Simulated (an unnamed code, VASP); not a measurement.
**P: VASP beside the unnamed code**

```
CELL_PARAMETERS angstrom
3.29619 0.00000 0.00000
0.00000 4.43916 0.00000
0.00000 0.00000 21.74620
ATOMIC_POSITIONS crystal
P 0.50000 0.91750 0.20693
P 0.00000 0.58250 0.20693
P 0.50000 0.08250 0.30456
P 0.00000 0.41750 0.30456
P 0.00000 0.58250 0.45310
P 0.50000 0.24751 0.45310
P 0.00000 0.74751 0.55073
P 0.50000 0.08250 0.55073
```

Alike in both runs: task single point; functional PBE; dispersion D3(BJ); k mesh 8 × 6 × 1; occupations gaussian, width 0.05 eV; no spin polarisation.

|  | VASP | unnamed code |
| --- | --- | --- |
| version | VASP 6.6.1 | unnamed code |
| potentials or method | VASP PAW PBE potentials, release 64 (P) | scalar-relativistic, plane waves, PAW |
| plane-wave cutoff (eV) | 520 | 420 |
| valence electrons in the cell | 40 | 40 |

The unnamed code gave:

```
gap on the k mesh at the Fermi level (eV) : 0.50
least direct gap on the mesh (eV)         : 0.56
rms of the force components (eV/Å)        : 0.071
```

**Question.** What did VASP give for the same quantities?

**Answer.** gap on the k mesh at the Fermi level (eV): 0.50; least direct gap on the mesh (eV): 0.57; rms of the force components (eV/Å): 0.066.

Atom by atom the forces differ by 0.031 eV/Å (rms over components).

Time and hardware:

- unnamed code: 19 s of wall time on 1 thread of an Arm Neoverse V1, started by `dft run input.yaml --threads 1 --pin off --max-ram 3072MiB --backend cpu --events-out ev --progress --plain --runs-dir out`.

Each run was timed once on a host shared with other jobs, which can slow it. A time includes anything else that the run computed. The unnamed code was a development build.
